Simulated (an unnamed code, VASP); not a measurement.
# Ga2Te2S: VASP beside the unnamed code

Contents of INCAR:

```
SYSTEM = Ga2Te2S
ALGO = Normal
EDIFF = 1E-7
ENCUT = 520
GGA = PE
ISIF = 2
ISMEAR = 0
LASPH = .True.
LCHARG = .False.
LREAL = .False.
LWAVE = .False.
NBANDS = 30
NELM = 60
PREC = Accurate
SIGMA = 0.1
```

Contents of KPOINTS:

```
k-points
0
Gamma
  4 4 4
  0 0 0
```

POSCAR

```
Ga2Te2S
1.0
    5.0016770000      0.0000000000      0.0000000000
    0.0000000000      5.0016770000      0.0000000000
    0.0000000000      0.0000000000      5.5655082000
Ga Te S
2 2 1
Direct
    0.5000000000      0.0000000000      0.1221531100
    0.0000000000      0.5000000000      0.1221531100
    0.0000000000      0.0000000000      0.1833228500
    0.0000000000      0.0000000000      0.7033688300
    0.5000000000      0.5000000000      0.0747312000
```

Input for the unnamed code:

```yaml
crystal:
  lattice:
    - [5.001677, 0.0, 0.0]
    - [0.0, 5.001677, 0.0]
    - [0.0, 0.0, 5.5655082]
  atoms:
    - { symbol: Ga, position: [0.5, 0.0, 0.12215311] }
    - { symbol: Ga, position: [0.0, 0.5, 0.12215311] }
    - { symbol: Te, position: [0.0, 0.0, 0.18332285] }
    - { symbol: Te, position: [0.0, 0.0, 0.70336883] }
    - { symbol: S, position: [0.5, 0.5, 0.0747312] }
basis:
  ecutwfc: 420
kpoints:
  mp_grid: { grid: [4, 4, 4] }
hamiltonian:
  xc: pbe
scf:
  occupations: { method: gaussian, width: 0.1 }
  lower_state_search: "off"
output:
  forces: true
  stress: true
  eigenvalues: true
```

Alike in both runs: task single point; functional PBE; k mesh 4 × 4 × 4; occupations gaussian, width 0.1 eV; no spin polarisation.

```csv
,VASP,unnamed code
version,VASP 6.6.1,unnamed code
potentials or method,"VASP PAW PBE potentials, release 64 (Ga_d, Te, S)","scalar-relativistic, plane waves, PAW"
plane-wave cutoff (eV),520,420
valence electrons in the cell,44,64
```

|  | VASP | unnamed code | unnamed code less VASP |
| --- | --- | --- | --- |
| gap on the k mesh at the Fermi level (eV) | none | none | - |
| pressure (GPa) | 10.5 | 10.4 | -0.11 |
| traceless stress, the component that is largest in VASP (GPa) | 3.54 | 3.53 | -0.012 |
| rms of the force components (eV/Å) | 0.995 | 0.982 | -0.0127 |

Atom by atom the forces differ by 0.014 eV/Å (rms over components). A gap of «none» marks a metal or a gap that the smearing closes. VASP's potentials hold 44 valence electrons a cell and the unnamed code's 64, so a difference there can come from the potentials and not from the codes.

Spin-orbit coupling is off throughout.

How long it took:

|  | VASP | unnamed code |
| --- | --- | --- |
| wall time | not given | 15 s |
| run on | 1 core | 1 thread |
| processor | Intel Xeon Platinum 8488C (Sapphire Rapids) | Intel Xeon at 2.5 GHz (Skylake/Cascade Lake) |
| launch command | `mpirun -np 1 vasp_std > vasp.out` | `dft run input.yaml --threads 1 --pin off --max-ram 2560MiB --backend cpu --events-out ev --progress --plain --runs-dir out` |

Each run was timed once on a shared host, so it is rough. A time includes anything else that the run computed. The unnamed code was a development build. These times show the scale of the cost.
